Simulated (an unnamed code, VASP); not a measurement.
One calculation of TaN, two programs

File INCAR:

```
PREC = Accurate
ENCUT = 520
EDIFF = 1E-8
ISMEAR = -1
SIGMA = 0.01
LREAL = F
LASPH = T
NELM = 80
ALGO = Normal
ISIF = 2
LWAVE = F
LCHARG = F
GGA = PS
LEFG = T
NBANDS = 24
```

KPOINTS

```
regular mesh
0
Gamma
  9 9 5
```

Contents of POSCAR:

```
TaN
1.0
    3.0500010905     -0.0305000109     -0.0305000109
   -1.5514143296      2.6566284314     -0.0111637788
   -0.0494000000     -0.0494000000      4.9400000000
Ta N
2 2
Direct
    0.3333333333      0.6666666667      0.0000000000
    0.6666666667      0.3333333333      0.5000000000
    0.3333333333      0.6666666667      0.3850000000
    0.6666666667      0.3333333333      0.8850000000
```

Input for the unnamed code:

```yaml
crystal:
  lattice:
    - [3.0500010905, -0.0305000109, -0.0305000109]
    - [-1.5514143296, 2.6566284314, -0.0111637788]
    - [-0.0494, -0.0494, 4.94]
  atoms:
    - { symbol: Ta, position: [0.3333333333, 0.6666666667, 0.0] }
    - { symbol: Ta, position: [0.6666666667, 0.3333333333, 0.5] }
    - { symbol: "N", position: [0.3333333333, 0.6666666667, 0.385] }
    - { symbol: "N", position: [0.6666666667, 0.3333333333, 0.885] }
kpoints:
  mp_grid: { grid: [9, 9, 5] }
scf:
  occupations: { method: fermi_dirac, width: 0.01 }
hamiltonian:
  xc: pbesol
  pseudopotentials: { kind: all_electron, datasets: crystal }
output:
  forces: true
  stress: true
  eigenvalues: true
  efg: { contact_densities: true }
```

Change from the starting cell: equal xy, yz and zx shear strains of -2 %.

Alike in both runs: task electric field gradients; functional PBEsol; k mesh 9 × 9 × 5; occupations fermi-dirac, width 0.01 eV; no spin polarisation.

|  | VASP | unnamed code |
| --- | --- | --- |
| version | VASP 6.6.1 | unnamed code |
| potentials or method | VASP PAW PBE potentials, release 64 (Ta_pv, N), cutoff 520 eV | all-electron PAW with datasets made for the crystal, scalar-relativistic |

The unnamed code gave:

```
pressure (GPa)                                                : 124.0
traceless stress, the component that is largest in VASP (GPa) : -16.60
rms of the force components (eV/Å)                            : 1.409
size of Vzz on the site where it differs most (V/Å²)          : 119.2
```

Which values does VASP return?

Pressure (GPa): 129.8; traceless stress, the component that is largest in VASP (GPa): -17.30; rms of the force components (eV/Å): 1.447; size of Vzz on the site where it differs most (V/Å²): 123.6.

VASP's potentials were made for PBE, not for PBEsol. Atom by atom the forces differ by 0.040 eV/Å (rms over components). Both programs put the cell under a high pressure, so it lies far from rest at this level. The unnamed code ran all-electron here, and VASP with PAW potentials.

Spin-orbit coupling is off throughout.

Run times:

|  | unnamed code | VASP |
| --- | --- | --- |
| wall time | 218 s | not given |
| run on | 1 thread | 1 core |
| processor | Intel Xeon Platinum 8375C (Ice Lake) | Intel Xeon Platinum 8488C (Sapphire Rapids) |
| launch command | `dft run input.yaml --threads 1 --pin off --max-ram 6144MiB --backend cpu --events-out ev --progress --plain --runs-dir out` | `mpirun -np 1 vasp_std > vasp.out` |

Each run was timed once on a host shared with other jobs, which can slow it. A run may also have computed things that aren't shown. The unnamed code was a development build. These times show the scale of the cost.
